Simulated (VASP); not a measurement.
Here is a VASP 6.6.1 calculation.

File INCAR:

```
PREC = Accurate
ENCUT = 520
EDIFF = 1E-6
ISMEAR = -1
SIGMA = 0.01
LREAL = Auto
LASPH = True
NELM = 120
ALGO = Normal
ISIF = 2
LWAVE = False
LCHARG = True
GGA = PE
LELF = True
LVHAR = True
NBANDS = 126
NELECT = 200.0
GGA_COMPAT = False
ISYM = -1
```

The input KPOINTS:

```
explicit points
1
Reciprocal
  0.25000000   0.25000000   0.25000000 1
```

POSCAR

```
Si18N24O
1.0
    7.6633883300      0.0000000000      0.0000000000
   -3.8316941700      6.6366889800      0.0000000000
    0.0000000000      0.0000000000      8.7784169900
Si N O
18 24 1
Direct
    0.2375005804      0.8346692178      0.2498967641
    0.4060511478      0.2333392456      0.0845461090
    0.8253165233      0.5947515413      0.0918949283
    0.1728936399      0.4065953683      0.2518489384
    0.5874306630      0.7689949032      0.2512369830
    0.7667360940      0.1735131786      0.0854552707
    0.1958768017      0.8394083280      0.5735653713
    0.4199842796      0.2444768777      0.4172229463
    0.8521317656      0.6522983091      0.4339717519
    0.1745877036      0.4183432444      0.5839894603
    0.5853725257      0.7721023262      0.5821909583
    0.7647981439      0.1862398560      0.4186670563
    0.2272562026      0.8247692511      0.9137131454
    0.3987257007      0.2299833553      0.7505448884
    0.8192380090      0.5819668530      0.7558565522
    0.1732149945      0.4069249001      0.9178761967
    0.5931201164      0.7666446349      0.9161681439
    0.7675759098      0.1733599395      0.7510314226
    0.3286144859      0.6674581276      0.2428190644
    0.6660199694      0.3333461922      0.0868622442
    0.9739058463      0.6802277481      0.2524344654
    0.3017461458      0.9728610184      0.0790361179
    0.6668402304      0.6991864488      0.0850240995
    0.3273938212      0.2994654422      0.2494117108
    0.0290835329      0.3303263128      0.0840381587
    0.7044009160      0.0324871334      0.2513969207
    0.3283118341      0.6779473942      0.5851814747
    0.6781999221      0.3558575680      0.4170159613
    0.9639787814      0.6095791158      0.6028258860
    0.3429889971      0.9850924188      0.4095827305
    0.6373820095      0.6816530070      0.4159281798
    0.3319650905      0.3066514050      0.5843906716
    0.0312145446      0.3328903926      0.4165198582
    0.7004438094      0.0353772793      0.5843782547
    0.3323318754      0.6678892160      0.9158592044
    0.6561093092      0.3231148855      0.7612129849
    0.9646971468      0.6649139373      0.9234242357
    0.2842451523      0.9698135651      0.7500070921
    0.6703853476      0.7002561087      0.7494965217
    0.3305079114      0.3039087723      0.9193745306
    0.0305174315      0.3231168443      0.7539002770
    0.7004154995      0.0282321502      0.9185811074
    0.0064121098     -0.1004335147      0.4928485403
```

Potentials or basis: VASP PAW PBE potentials, release 64 (Si, N, O).

Launch:

```sh
$ cat potpaw_PBE.64/Si/POTCAR potpaw_PBE.64/N/POTCAR potpaw_PBE.64/O/POTCAR > POTCAR
$ mpirun -np 1 vasp_std > vasp.out
```

Question: What does it give for the largest force?

Answer: 0.686 eV/Å.

Forces in eV/Å, atoms in the order of the input:
```
Si   0.056  0.019 -0.020
Si   0.014  0.016 -0.017
Si   0.008  0.004 -0.010
Si  -0.002  0.014 -0.008
Si   0.035  0.026  0.021
Si   0.001  0.022 -0.016
Si  -0.333  0.086 -0.070
Si  -0.041  0.012 -0.014
Si   0.091 -0.295 -0.007
Si  -0.159  0.049 -0.001
Si  -0.207 -0.044  0.067
Si  -0.004 -0.024 -0.012
Si  -0.019  0.012 -0.050
Si  -0.040  0.014 -0.021
Si  -0.036 -0.041 -0.003
Si   0.000  0.006  0.001
Si  -0.023  0.001  0.021
Si  -0.004  0.000  0.011
N    0.037  0.008  0.031
N    0.005  0.012 -0.002
N    0.026 -0.004  0.020
N   -0.014  0.010 -0.027
N    0.020  0.013  0.019
N    0.017  0.063 -0.012
N   -0.005  0.013 -0.004
N    0.001  0.003 -0.015
N   -0.165  0.056 -0.051
N   -0.020  0.027 -0.026
N    0.082 -0.285  0.027
N    0.094  0.077 -0.085
N    0.165  0.262  0.099
N   -0.048  0.057 -0.025
N   -0.014 -0.059 -0.038
N    0.070 -0.012 -0.005
N   -0.019  0.011 -0.001
N   -0.042 -0.029  0.005
N   -0.032  0.010 -0.034
N   -0.080  0.015 -0.029
N   -0.043 -0.018 -0.014
N    0.003  0.033  0.003
N    0.003 -0.048  0.033
N   -0.011 -0.002  0.004
O    0.630 -0.091  0.258
```

Caveat: the cell carries a net charge on a neutralising background, which shifts energy and pressure.

The PBE single point behind this (43 atoms in its input) took 3 min (wall time) on one MPI rank of Intel Xeon Platinum 8259CL (Skylake/Cascade Lake). The host was shared with other jobs.
